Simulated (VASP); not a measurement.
Input of a VASP 6.6.1 run:

INCAR

```
SYSTEM = Yb
PREC = Accurate
ENCUT = 520
EDIFF = 1E-6
ISMEAR = -1
SIGMA = 0.05
LREAL = .FALSE.
LASPH = .TRUE.
NELM = 150
ALGO = Fast
ISIF = 2
LWAVE = .FALSE.
LCHARG = .FALSE.
ISPIN = 2
MAGMOM = 1
LORBIT = 11
LMAXMIX = 6
GGA = PE
NBANDS = 22
```

The input KPOINTS:

```
regular mesh
0
G
  7 7 7
  0 0 0
```

Contents of POSCAR:

```
Yb
1.0
    0.0000000000      2.8528240000      2.7431000000
    2.8528240000      0.0000000000      2.7431000000
    2.8528240000      2.8528240000      0.0000000000
Yb
1
Direct
    0.0000000000      0.0000000000      0.0000000000
```

Potentials or basis: VASP PAW PBE potentials, release 64 (Yb).

The run is started by

```sh
$ cat potpaw_PBE.64/Yb/POTCAR > POTCAR
$ mpirun -np 1 vasp_std > vasp.out
```

Task: Estimate the pressure.

Result: -0.3 GPa.

Task: Estimate the band gap on the k mesh.

Result: Zero (filled and empty bands overlap).

Task: Estimate the net moment.

Result: 0.02 μB per cell.

Stress tensor (GPa, compression positive):
```
-0.39  0.00  0.00
 0.00 -0.39  0.00
 0.00  0.00 -0.25
```

Caveat: spin-orbit coupling is left out, which moves the levels of the heavy elements. The state reached can hang on the start; a lower one may exist.

Timing: the PBE single point behind this took 3.9 min of wall time on one MPI rank of Intel Xeon 6975P-C (Granite Rapids). The host was shared with other jobs, which can slow a run.
